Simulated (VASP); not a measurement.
# CdS (I-4m2) in VASP: single point with HSE06

Aim: the single point of CdS with HSE06.

Everything below comes from runs of VASP 6.6.1. Logs are shortened: lines on timing, memory, paths and dates and some standing lists are left out, and cuts for length are marked.

## (1) The cell of the first run

It takes space group I-4m2 (No. 119, tetragonal). Conventional cell: a = 4.157 Å, b = 4.157 Å, c = 5.761 Å, α = 90.00°, β = 90.00°, γ = 90.00°. Cd (site symmetry -4m2) has 4 S at 2.53 Å within 3.3 Å. S (site symmetry -4m2) has 4 Cd at 2.53 Å within 3.3 Å.

## (2) Single point, HSE06 (uniaxial z strain -2.0%)

POSCAR

```
CdS
1.0
    0.0000000000      2.9392148430      2.8804305462
    2.9392148430      0.0000000000      2.8804305462
    2.9392148430      2.9392148430      0.0000000000
Cd S
1 1
Direct
    0.0000000000      0.0000000000      0.0000000000
    0.2500000000      0.2500000000      0.2500000000
```

INCAR.step1

```
SYSTEM = CdS
ALGO = Normal ; EDIFF = 1E-5
ENCUT = 520 ; GGA = PE
ISIF = 2 ; ISMEAR = 0
KPAR = 4 ; LASPH = .TRUE.
LREAL = .FALSE. ; LWAVE = .TRUE.
NBANDS = 16 ; NELM = 100
PREC = Accurate ; SIGMA = 0.01
```

INCAR.step2

```
SYSTEM = CdS
ALGO = Normal ; EDIFF = 1E-7
ENCUT = 520 ; GGA = PE
HFSCREEN = 0.2079 ; ISIF = 2
ISMEAR = 0 ; ISTART = 1
KPAR = 4 ; LASPH = .TRUE.
LCHARG = .TRUE. ; LHFCALC = .TRUE.
LREAL = .FALSE. ; LVHAR = .TRUE.
LWAVE = .FALSE. ; NBANDS = 16
NELM = 100 ; PREC = Accurate
PRECFOCK = Normal ; SIGMA = 0.01
```

KPOINTS

```
k-points
0
G
  6 6 6
  0 0 0
```

Potentials or basis: VASP PAW PBE potentials, release 64 (Cd, S).

The run is started by

```console
$ cat potpaw_PBE.64/Cd/POTCAR potpaw_PBE.64/S/POTCAR > POTCAR
$ cp INCAR.step1 INCAR
$ mpirun -np 4 vasp_std > vasp.out
$ cp INCAR.step2 INCAR
$ mpirun -np 4 vasp_std > vasp.out
```

OUTCAR:

```text
SYSTEM = CdS
   EDIFF = 1E-7
   ENCUT = 520
   GGA = PE
   HFSCREEN = 0.2079
   ISIF = 2
   ISMEAR = 0
   ISTART = 1
   LASPH = .TRUE.
   LHFCALC = .TRUE.
   LREAL = .FALSE.
   NELM = 100
   PREC = Accurate
   PRECFOCK = Normal

 ion  position               nearest neighbor table
   1  0.000  0.000  0.000-   2 2.53   2 2.53   2 2.53   2 2.53
   2  0.250  0.250  0.250-   1 2.53   1 2.53   1 2.53   1 2.53

  LATTYP: Found a body centered tetragonal cell.
 ALAT       =     4.1566774937
 C/A-ratio  =     1.3859292912

  Lattice vectors:

 A1 = (   0.0000000000,  -2.9392148430,  -2.8804305462)
 A2 = (   0.0000000000,   2.9392148430,  -2.8804305462)
 A3 = (   2.9392148430,   0.0000000000,   2.8804305462)

Analysis of symmetry for initial positions (statically):
=====================================================================
 Subroutine PRICEL returns:
 Original cell was already a primitive cell.

 Routine SETGRP: Setting up the symmetry group for a
 body centered tetragonal supercell.

 Subroutine GETGRP returns: Found  8 space group operations
 (whereof  8 operations were pure point group operations)
 out of a pool of 16 trial point group operations.

The static configuration has the point symmetry D_2d.

Analysis of symmetry for dynamics (positions and initial velocities):
=====================================================================
 Subroutine PRICEL returns:
 Original cell was already a primitive cell.

 Routine SETGRP: Setting up the symmetry group for a
 body centered tetragonal supercell.

 Subroutine GETGRP returns: Found  8 space group operations
 (whereof  8 operations were pure point group operations)
 out of a pool of 16 trial point group operations.

The dynamic configuration has the point symmetry D_2d.

 Subroutine INISYM returns: Found  8 space group operations
 (whereof  8 operations are pure point group operations),
 and found     1 'primitive' translations

----------------------------------------------------------------------------------------

                                     Primitive cell

  volume of cell :      49.7680

  direct lattice vectors                    reciprocal lattice vectors
[... 92 lines left out ...]
   NFREE  =      0    steps in history (QN), initial steepest desc. (CG)
   ISIF   =      2    stress and relaxation
   ISYM   =      3    0-nonsym 1-usesym 2-fastsym
   POTIM  = 0.5000    time-step for ionic-motion
   TEBEG  =    0.0;   TEEND  =   0.0 temperature during run
   PSTRESS=    0.0 pullay stress
   NELECT =      18.0000    total number of electrons
   NUPDOWN=      -1.0000    fix difference up-down
   EMIN   =  10.00;   EMAX   =-10.00  energy-range for DOS
   EFERMI =   0.00;   METHOD = LEGACY
   ISMEAR =     0;   SIGMA  =   0.01  broadening in eV -4-tet -1-fermi 0-gaus
   EFERMI_NEDOS =   21; number of points for ismear=-14 and -15
   IALGO  =     38    algorithm
   IMIX   =      1    mixing-type and parameters
     AMIX     =   0.40;   BMIX     =  1.00
     AMIX_MAG =   1.60;   BMIX_MAG =  1.00
  volume/ion in A,a.u.               =      24.88       167.93
  Fermi-wavevector in a.u.,A,eV,Ry     =   1.166404  2.204184 18.510701  1.360498
  Thomas-Fermi vector in A             =   2.302918
   LORBIT       =      0    0 simple, 1 ext, 2 COOP (PROOUT), +10 PAW based schemes
   GGA     = PE    functional components
   LHFCALC =     T    Hartree Fock is set to
   PRECFOCK=normal    Normal, Fast or Accurate (Low or Medium for compatibility)
   ENCUT4O =  -1.0   cutoff for four orbital integrals eV
   NKREDX  =     1    reduce k-point grid by
   NKREDY  =     1    reduce k-point grid by
   NKREDZ  =     1    reduce k-point grid by
   AEXX    =    0.2500 exact exchange contribution
   HFSCREEN=    0.2079 screening length (either q_TF or 0.3 A-1)
   HFSCREENC=   0.2079 screening length for correlation (either q_TF or 0.3 A-1)
   ENCUTFOCK=  -1.0 apply spherical cutoff to Coloumb kernel
   IVDW    =     0    specifies the selected vdW correction
   LEPSILON=     F    determine dielectric tensor
   LRPA    =     F    only Hartree local field effects (RPA)
 non-spin polarized calculation
 Gauss-broadening in eV      SIGMA  =   0.01
  energy-cutoff  :      520.00
  volume of cell :       49.77
 maximum number of plane-waves:      1355
 NGX is ok and might be reduce to    32

 number of electron      18.0000005 magnetization

 Free energy of the ion-electron system (eV)
  ---------------------------------------------------
  ext. energy  EPLUGINS =         0.00000000
  ---------------------------------------------------
  free energy    TOTEN  =        -7.61203421 eV

  energy without entropy =       -7.61203421  energy(sigma->0) =       -7.61203421

 E-fermi :   0.7578     XC(G=0):  -7.5815

 val. band max:        0.6770149850   @ k =   0.0000   0.0000   0.0000
 cond. band min:       2.7981652613   @ k =   0.0000   0.0000   0.0000
 fundamental gap:      2.1211502763
 Fermi energy:         0.7578429383

 k-point     1 :       0.0000    0.0000    0.0000
  band No.  band energies     occupation
      1     -12.9030      2.00000
      2      -8.2073      2.00000
      3      -8.2073      2.00000
      4      -8.1962      2.00000
      5      -7.7277      2.00000
      6      -7.7208      2.00000
[... 433 lines left out ...]
      3      -7.9128      2.00000
      4      -7.8519      2.00000
      5      -7.6643      2.00000
      6      -7.2555      2.00000
[... 8 lines left out ...]
     15      14.7966      0.00000
     16      15.8126      0.00000

 [... further k-points ...]

------------------------ aborting loop because EDIFF is reached ----------------------------------------

  FORCE on cell =-STRESS in cart. coord.  units (eV):
  Direction    XX          YY          ZZ          XY          YZ          ZX
  --------------------------------------------------------------------------------------
  -------------------------------------------------------------------------------------
  Total        0.5258380      0.5258380      0.6392084      0.0000000      0.0000000     -0.0000000
  in kB       16.9282663     16.9282663     20.5779921      0.0000000      0.0000000     -0.0000000
  external PRESSURE =      18.1448416 kB  Pullay stress =       0.0000000 kB

 VOLUME and BASIS-vectors are now :
 -----------------------------------------------------------------------------
  energy-cutoff  :      520.00
  volume of cell :       49.77
      direct lattice vectors                 reciprocal lattice vectors
     0.000000000  2.939214843  2.880430546    -0.170113458  0.170113458  0.173585161
     2.939214843  0.000000000  2.880430546     0.170113458 -0.170113458  0.173585161
     2.939214843  2.939214843  0.000000000     0.170113458  0.170113458 -0.173585161

 POSITION                                       TOTAL-FORCE (eV/Angst)
 -----------------------------------------------------------------------------------
      0.00000      0.00000      0.00000         0.000000      0.000000     -0.000000
      1.46961      1.46961      1.44022        -0.000000     -0.000000      0.000000
 -----------------------------------------------------------------------------------
    total drift:                               -0.000001     -0.000000      0.000001

  FREE ENERGIE OF THE ION-ELECTRON SYSTEM (eV)
  ---------------------------------------------------
  free  energy   TOTEN  =        -7.6120342053 eV

  energy  without entropy=       -7.6120342053  energy(sigma->0) =       -7.61203421
```

OUTCAR.step1:

```text
SYSTEM = CdS
   EDIFF = 1E-5
   ENCUT = 520
   GGA = PE
   ISIF = 2
   ISMEAR = 0
[... 680 lines left out ...]
      0.00000      0.00000      0.00000        -0.000000      0.000000      0.000000
      1.46961      1.46961      1.44022         0.000000      0.000000      0.000000
 -----------------------------------------------------------------------------------
    total drift:                               -0.000000     -0.000000     -0.000001

  FREE ENERGIE OF THE ION-ELECTRON SYSTEM (eV)
  ---------------------------------------------------
  free  energy   TOTEN  =        -6.1213934778 eV

  energy  without entropy=       -6.1213934778  energy(sigma->0) =       -6.12139348
```

OSZICAR.step1:

```text
N       E                     dE             d eps       ncg     rms          rms(c)
DAV:   1     0.110736170612E+03    0.11074E+03   -0.90609E+03   976   0.104E+03
DAV:   2    -0.224780628903E+01   -0.11298E+03   -0.10654E+03  1152   0.255E+02
DAV:   3    -0.663980336468E+01   -0.43920E+01   -0.43847E+01  1152   0.521E+01
DAV:   4    -0.666722785639E+01   -0.27424E-01   -0.27421E-01  1240   0.404E+00
DAV:   5    -0.666758536716E+01   -0.35751E-03   -0.35750E-03  1152   0.436E-01    0.806E+00
DAV:   6    -0.614041252859E+01    0.52717E+00   -0.83992E-01  1416   0.115E+01    0.647E+00
DAV:   7    -0.612095731829E+01    0.19455E-01   -0.19921E-01  1144   0.305E+00    0.315E+00
DAV:   8    -0.612127933491E+01   -0.32202E-03   -0.18341E-02  1192   0.172E+00    0.311E-01
DAV:   9    -0.612119299050E+01    0.86344E-04   -0.21319E-03  1184   0.685E-01    0.603E-02
DAV:  10    -0.612131922594E+01   -0.12624E-03   -0.24821E-04  1160   0.159E-01    0.674E-02
DAV:  11    -0.612140160466E+01   -0.82379E-04   -0.12729E-04  1192   0.915E-02    0.215E-02
DAV:  12    -0.612139347784E+01    0.81268E-05   -0.25396E-05  1032   0.669E-02
   1 F= -.61213935E+01 E0= -.61213935E+01  d E =-.130796E-55
```

Wall time 21 min (4 MPI ranks of AMD EPYC 7R13 (Zen 3), shared host); peak memory 0.28 GiB.

What came out:

```
Free energy            : -7.6120 eV
Pressure               : 1.8 GPa
Band gap on the k mesh : 2.12 eV
```

Stress tensor (GPa, compression positive):
```
1.69 0.00 0.00
0.00 1.69 0.00
0.00 0.00 2.06
```

Caveat: the cell differs from its parent crystal (uniaxial z strain -2.0%); the structure was generated, so it needn't be the stable form of CdS; the PAW data sets were made with another functional, which shifts forces and pressure a little.
